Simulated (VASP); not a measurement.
A run of VASP 6.6.1 is set up as follows.

Contents of INCAR:

```
SYSTEM = PbO
ALGO = Normal ; EDIFF = 1E-6
ENCUT = 600 ; GGA = PS
GGA_COMPAT = .False. ; ISIF = 2
ISMEAR = 0 ; LASPH = .True.
LCHARG = .False. ; LREAL = .False.
LWAVE = .False. ; NBANDS = 17
NELM = 120 ; PREC = Accurate
SIGMA = 0.01
```

The input KPOINTS:

```
k-points
0
Gamma
  8 8 8
  0 0 0
```

File POSCAR:

```
PbO
1.0
    0.0000000000      2.7987768025      2.7987768025
    2.7987768025      0.0000000000      2.7987768025
    2.7987768025      2.7987768025      0.0000000000
Pb O
1 1
Direct
    0.0000000000      0.0000000000      0.0000000000
    0.2500000000      0.2500000000      0.2500000000
```

Potentials or basis: VASP PAW PBE potentials, release 64 (Pb_d, O).

Launch:

```sh
$ cat potpaw_PBE.64/Pb_d/POTCAR potpaw_PBE.64/O/POTCAR > POTCAR
$ mpirun -np 1 vasp_std > vasp.out
```

Task: Predict the band gap on the k mesh.

Result: 0.35 eV (least direct gap 0.54 eV).

Task: Predict the pressure.

Result: -0.9 GPa.

Caveat: the structure was generated, so it needn't be the stable form of PbO; the PAW data sets were made with another functional, which shifts forces and pressure a little; spin-orbit coupling is left out, which moves the levels of the heavy elements. A k mesh can miss the band edges.

Run time: the PBEsol single point behind this (2 atoms in its input) took 35 s on one MPI rank of Intel Xeon 8481C. The host was shared with other jobs.
